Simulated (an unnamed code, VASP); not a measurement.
# Ti4C3: VASP beside the unnamed code

File INCAR:

```
ALGO = Fast ; EDIFF = 1E-6
EDIFFG = -0.01 ; ENCUT = 600
GGA = PE ; IBRION = 2
ISIF = 3 ; ISMEAR = 0
KPAR = 4 ; LASPH = True
LCHARG = False ; LREAL = False
LWAVE = False ; NELM = 100
NSW = 100 ; PREC = Accurate
SIGMA = 0.1
```

File KPOINTS:

```
k-points
0
Gamma
  10 10 8
```

The input POSCAR:

```
Ti4C3
1.0
    5.5867405511     -1.5527602087      0.0000000000
    5.5867405511      1.5527602087      0.0000000000
   -2.4260317034      0.0000000000      4.6822751456
Ti C
4 3
Direct
    0.1316357920      0.1316357920      0.4598806833
    0.8683642080      0.8683642080      0.5401193167
    0.3708117407      0.3708117407      0.0232053174
    0.6291882593      0.6291882593      0.9767946826
    0.2629400852      0.2629400852      0.2672042421
    0.7370599148      0.7370599148      0.7327957579
    0.0000000000      0.0000000000      0.0000000000
```

Input for the unnamed code:

```yaml
crystal:
  lattice:
    - [5.5867405511, -1.5527602087, 0.0]
    - [5.5867405511, 1.5527602087, 0.0]
    - [-2.4260317034, 0.0, 4.6822751456]
  atoms:
    - { symbol: Ti, position: [0.131635792, 0.131635792, 0.4598806833] }
    - { symbol: Ti, position: [0.868364208, 0.868364208, 0.5401193167] }
    - { symbol: Ti, position: [0.3708117407, 0.3708117407, 0.0232053174] }
    - { symbol: Ti, position: [0.6291882593, 0.6291882593, 0.9767946826] }
    - { symbol: C, position: [0.2629400852, 0.2629400852, 0.2672042421] }
    - { symbol: C, position: [0.7370599148, 0.7370599148, 0.7327957579] }
    - { symbol: C, position: [0.0, 0.0, 0.0] }
basis:
  ecutwfc: 420
kpoints:
  mp_grid: { grid: [10, 10, 8] }
hamiltonian:
  xc: pbe
scf:
  occupations: { method: gaussian, width: 0.1 }
output:
  forces: true
  stress: true
  eigenvalues: true
relax:
  adjacent_minimum: "off"
  f_tol: 0.01
  max_steps: 80
  cell: { stress_tol: 0.05 }
```

Change from the starting cell: species swapped into the Te4Rh3 type (C2/m, No. 12).

Alike in both runs: task relaxation of cell and atoms; functional PBE; k mesh 10 × 10 × 8; occupations gaussian, width 0.1 eV; no spin polarisation.

```csv
,VASP,unnamed code
version,VASP 6.6.1,unnamed code
potentials or method,"VASP PAW PBE potentials, release 64 (Ti_sv, C)","scalar-relativistic, plane waves, PAW"
plane-wave cutoff (eV),600,420
valence electrons in the cell,60,60
```

|  | VASP | unnamed code | unnamed code less VASP |
| --- | --- | --- | --- |
| gap on the k mesh at the Fermi level, each at its own relaxed structure (eV) | none | none | - |
| relaxed volume (Å³/atom) | 11.59 | 11.58 | -0.007 |
| relaxed length of the cell vector where the two differ most in proportion (Å) | 5.267 | 5.265 | -0.0015 |

A gap of «none» marks a metal or a gap that the smearing closes.

How long it took:

|  | VASP | unnamed code |
| --- | --- | --- |
| wall time | not given | 99 s |
| run on | 4 cores (one MPI rank each) | 1 thread |
| processor | virtual AMD Turin | AMD EPYC 9R45 (Zen 5) |
| launch command | `mpirun -np 4 vasp_std > vasp.out` | `dft run input.yaml --threads 1 --pin off --max-ram 2560MiB --backend cpu --events-out ev --progress --plain --runs-dir out` |

Each time is that of a single run on a shared host, so it is rough. The unnamed code's time covers its whole relaxation, of 6 steps. The unnamed code was a development build.
